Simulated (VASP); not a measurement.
# C21O in VASP: a series of runs, part 2 of 2

VASP 6.6.1. Earlier steps stand in the parts before.

## 4. Single point, PBE+D3(BJ)

Contents of INCAR:

```
SYSTEM = C21O
PREC     = Accurate       ! precision mode
ENCUT    = 520            ! plane-wave cutoff, eV
EDIFF    = 1E-7           ! SCF threshold, eV
ISMEAR   = 0              ! smearing method
SIGMA    = 0.05           ! smearing width, eV
LREAL    = Auto         
LASPH    = .True.         ! aspherical terms in the spheres
NELM     = 100            ! most SCF steps
ALGO     = Normal         ! electronic algorithm
ISIF     = 2              ! what is computed and relaxed
LWAVE    = .False.        ! write WAVECAR
LCHARG   = .True.         ! write CHGCAR
LDIPOL   = .True.       
IDIPOL   = 3            
DIPOL    = 0.5 0.5 0.296
GGA      = PE             ! functional
IVDW     = 12             ! dispersion correction
LELF     = .True.         ! ELF
LVHAR    = .True.       
LVACPOTAV= .True.       
NBANDS   = 62             ! bands
```

Contents of KPOINTS:

```
Automatic mesh
0
Gamma
  5 8 1
  0 0 0
```

Contents of POSCAR:

```
C21O
1.0
    5.0304222913      0.0000000000      0.0000000000
    0.0000000000      3.5570457144      0.0000000000
    0.0000000000      0.0000000000     23.8251416051
C O
21 1
Direct
    0.2500000000      0.0000000000      0.1678898731
    0.7500000000      0.0000000000      0.1678898731
    0.0000000000      0.2500000000      0.1678898731
    0.5000000000      0.2500000000      0.1678898731
    0.0000000000      0.5000000000      0.2206746831
    0.5000000000      0.5000000000      0.2206746831
    0.2500000000      0.7500000000      0.2206746831
    0.7500000000      0.7500000000      0.2206746831
    0.2500000000      0.0023818432      0.2733210081
    0.7500000000      0.0023818432      0.2733210081
    0.0000000000      0.2476181568      0.2733210081
    0.5000000000      0.2476181568      0.2733210081
    0.0000000000      0.5094747646      0.3275705903
    0.5000000000      0.5094747646      0.3275705903
    0.2500000000      0.7405252354      0.3275705903
    0.7500000000      0.7405252354      0.3275705903
    0.2500000000      0.0286707501      0.3725115994
    0.7500000000      0.0286707501      0.3725115994
    0.0000000000      0.2213292499      0.3725115994
    0.5000000000      0.2213292499      0.3725115994
    0.3750000000      0.2786707501      0.5550918364
    0.3750000000      0.2786707501      0.5068234979
```

Potentials or basis: VASP PAW PBE potentials, release 64 (C, O).

On the command line:

```sh
cat potpaw_PBE.64/C/POTCAR potpaw_PBE.64/O/POTCAR > POTCAR
mpirun -np 1 vasp_std > vasp.out
```

OUTCAR:

```text
SYSTEM = C21O
   PREC = Accurate
   ENCUT = 520
   EDIFF = 1E-7
   ISMEAR = 0
   LREAL = Auto
   LASPH = .True.
   NELM = 100
   ISIF = 2
   GGA = PE
   IVDW = 12
 IVDW          = 12

 ion  position               nearest neighbor table
   1  0.250  0.000  0.168-   3 1.54   4 1.54   7 1.54
   2  0.750  0.000  0.168-   3 1.54   4 1.54   8 1.54
   3  0.000  0.250  0.168-   1 1.54   2 1.54   5 1.54
   4  0.500  0.250  0.168-   1 1.54   2 1.54   6 1.54
   5  0.000  0.500  0.221-   7 1.54   8 1.54   3 1.54  11 1.54
   6  0.500  0.500  0.221-   7 1.54   8 1.54   4 1.54  12 1.54
   7  0.250  0.750  0.221-   5 1.54   6 1.54   1 1.54   9 1.54
   8  0.750  0.750  0.221-   5 1.54   6 1.54   2 1.54  10 1.54
   9  0.250  0.002  0.273-  11 1.53  12 1.53   7 1.54  15 1.59
  10  0.750  0.002  0.273-  11 1.53  12 1.53   8 1.54  16 1.59
  11  0.000  0.248  0.273-   9 1.53  10 1.53   5 1.54  13 1.59
  12  0.500  0.248  0.273-   9 1.53  10 1.53   6 1.54  14 1.59
  13  0.000  0.509  0.328-  19 1.48  16 1.50  15 1.50  11 1.59
  14  0.500  0.509  0.328-  20 1.48  16 1.50  15 1.50  12 1.59
  15  0.250  0.741  0.328-  17 1.48  14 1.50  13 1.50   9 1.59
  16  0.750  0.741  0.328-  18 1.48  14 1.50  13 1.50  10 1.59
  17  0.250  0.029  0.373-  19 1.43  20 1.43  15 1.48
  18  0.750  0.029  0.373-  19 1.43  20 1.43  16 1.48
  19  0.000  0.221  0.373-  17 1.43  18 1.43  13 1.48
  20  0.500  0.221  0.373-  17 1.43  18 1.43  14 1.48
  21  0.375  0.279  0.555-  22 1.15
  22  0.375  0.279  0.507-  21 1.15

  LATTYP: Found a simple orthorhombic cell.
 ALAT       =     3.5570457144
 B/A-ratio  =     1.4142135624
 C/A-ratio  =     6.6980138908

  Lattice vectors:

 A1 = (   0.0000000000,  -3.5570457144,   0.0000000000)
 A2 = (   5.0304222913,   0.0000000000,   0.0000000000)
 A3 = (   0.0000000000,   0.0000000000,  23.8251416051)

Analysis of symmetry for initial positions (statically):
=====================================================================
 Subroutine PRICEL returns:
 Original cell was already a primitive cell.

 Routine SETGRP: Setting up the symmetry group for a
 simple orthorhombic supercell.

[... 185 lines left out ...]
 non-spin polarized calculation
 Gauss-broadening in eV      SIGMA  =   0.05
  energy-cutoff  :      520.00
  volume of cell :      426.31
 maximum number of plane-waves:     11543
 NGX is ok and might be reduce to    40

 dipolmoment           0.000000      0.000000      0.116577 electrons x Angstroem

 number of electron      90.0000006 magnetization

 dipolmoment           0.000000      0.000000     -0.039171 electrons x Angstroem

 Free energy of the ion-electron system (eV)
  ---------------------------------------------------
  ext. energy  EPLUGINS =         0.00000000
  ---------------------------------------------------
  free energy    TOTEN  =      -183.31836140 eV

  energy without entropy =     -183.31329630  energy(sigma->0) =     -183.31582885

 E-fermi :  -1.1763     XC(G=0):  -5.0856

 val. band max:       -1.1905483035   @ k =   0.4000   0.5000   0.0000
 cond. band min:      -1.1331280343   @ k =   0.4000   0.5000   0.0000
 fundamental gap:      0.0574202692
 Fermi energy:        -1.1763336814

 k-point     1 :       0.0000    0.0000    0.0000
  band No.  band energies     occupation
      1     -25.1749      2.00000
      2     -22.6949      2.00000
      3     -20.8212      2.00000
      4     -18.2484      2.00000
      5     -18.2481      2.00000
      6     -17.7834      2.00000
[... 1249 lines left out ...]
     56       6.7564      0.00000
     57       7.0153      0.00000
 [bands above 57 left out]

------------------------ aborting loop because EDIFF is reached ----------------------------------------

 Edisp (eV)   -3.10868

 E8    (eV) :    -0.9310

  FORCE on cell =-STRESS in cart. coord.  units (eV):
  Direction    XX          YY          ZZ          XY          YZ          ZX
  --------------------------------------------------------------------------------------
  -------------------------------------------------------------------------------------
  Total      -8.23932    11.26875    -5.28178     0.01161     0.04279    -0.01000
  in kB     -30.96512    42.35034   -19.85004     0.04365     0.16080    -0.03759
  external pressure =       -2.82 kB  Pullay stress =        0.00 kB

 VOLUME and BASIS-vectors are now :
 -----------------------------------------------------------------------------
  energy-cutoff  :      520.00
  volume of cell :      426.31
      direct lattice vectors                 reciprocal lattice vectors
     5.030422291  0.000000000  0.000000000     0.198790468  0.000000000  0.000000000
     0.000000000  3.557045714  0.000000000     0.000000000  0.281132175  0.000000000
     0.000000000  0.000000000 23.825141605     0.000000000  0.000000000  0.041972468

 POSITION                                       TOTAL-FORCE (eV/Angst)
 -----------------------------------------------------------------------------------
      1.25761      0.00000      4.00000         0.000782      4.258887      0.938903
      3.77282      0.00000      4.00000         0.002980      4.259804      0.940220
      0.00000      0.88926      4.00000        -0.002635     -4.261543      0.941044
      2.51521      0.88926      4.00000        -0.001130     -4.258427      0.937122
      0.00000      1.77852      5.25761        -0.000424      1.060634     -0.972502
      2.51521      1.77852      5.25761         0.000413      1.062651     -0.965248
[... 14 lines left out ...]
      1.88641      0.99124     13.22514         0.001260      0.000846     -0.728925
      1.88641      0.99124     12.07514        -0.004875      0.024826      0.761768
 -----------------------------------------------------------------------------------
    total drift:                                0.000004      0.009458      0.029507

  FREE ENERGIE OF THE ION-ELECTRON SYSTEM (eV)
  ---------------------------------------------------
  free  energy   TOTEN  =      -186.4270377274 eV

  energy  without entropy=     -186.4219726302  energy(sigma->0) =     -186.42450518

 vacuum level on the upper side and lower side of the slab         4.456         4.852
```

stdout:

```text
POSCAR found type information on POSCAR C O
 POSCAR found :  2 types and      22 ions
 scaLAPACK will be used
 LDA part: xc-table for (Slater+PW92), standard interpolation
 POSCAR, INCAR and KPOINTS ok, starting setup
 FFT: planning ... GRIDC
 FFT: planning ... GRID_SOFT
 FFT: planning ... GRID
 WAVECAR not read
 entering main loop
 -----------------------------------------------------------------------------
|                                                                             |
|           W    W    AA    RRRRR   N    N  II  N    N   GGGG   !!!           |
|           W    W   A  A   R    R  NN   N  II  NN   N  G    G  !!!           |
|           W    W  A    A  R    R  N N  N  II  N N  N  G       !!!           |
|           W WW W  AAAAAA  RRRRR   N  N N  II  N  N N  G  GGG   !            |
|           WW  WW  A    A  R   R   N   NN  II  N   NN  G    G                |
|           W    W  A    A  R    R  N    N  II  N    N   GGGG   !!!           |
|                                                                             |
|     Did not find any points to average over, which means that no vacuum     |
|     field-free region was found. Please increase the size of  your cell     |
|     in the dimension of the dipole correction to obtain accurate            |
|     workfunction values.                                                    |
|                                                                             |
 -----------------------------------------------------------------------------
```

Wall time 40 min (1 thread of Oxide Virtual Turin-like, shared host); peak memory 0.63 GiB.

Results:

```yaml
Free_energy: -186.4270 eV
Largest_force: 4.364 eV/Å
Band_gap_on_the_k_mesh: zero (bands 45 and 46 overlap by 0.03 eV)
Dispersion_energy_per_atom: -0.141 eV
```

Forces on the atoms (eV/Å):
```
C    0.001  4.259  0.939
C    0.003  4.260  0.940
C   -0.003 -4.262  0.941
C   -0.001 -4.258  0.937
C    0.000  1.061 -0.973
C    0.000  1.063 -0.965
C    0.000 -1.062 -0.966
C    0.000 -1.061 -0.972
C    0.000 -0.012  0.003
C    0.000 -0.012  0.015
C    0.000  0.010  0.016
C    0.000  0.006  0.005
C    0.004  0.006 -0.020
C   -0.002 -0.001 -0.005
C    0.005  0.010 -0.015
C   -0.007 -0.004 -0.024
C   -0.013 -0.014  0.024
C   -0.014 -0.007  0.064
C    0.013  0.004  0.052
C    0.018 -0.010 -0.030
C    0.001  0.001 -0.729
O   -0.005  0.025  0.762
```

## 5. The runs side by side

```tsv
cell	gap on the mesh (eV)	largest force (eV/Å)
as given, atomic positions A	none	4.36
as given, atomic positions B	none	4.36
as given, atomic positions C	none	4.36
```

Alike in all rows: task single point; level PBE+D3(BJ); potentials or basis VASP PAW PBE potentials, release 64 (C, O); no spin polarisation; k mesh 5 × 8 × 1; cutoff (eV) 520; smearing gaussian 0.05 eV.

Absolute energies hang on the potentials; compare differences alone.

The gap in the log of VASP goes by the Fermi energy; the results here count the filled bands.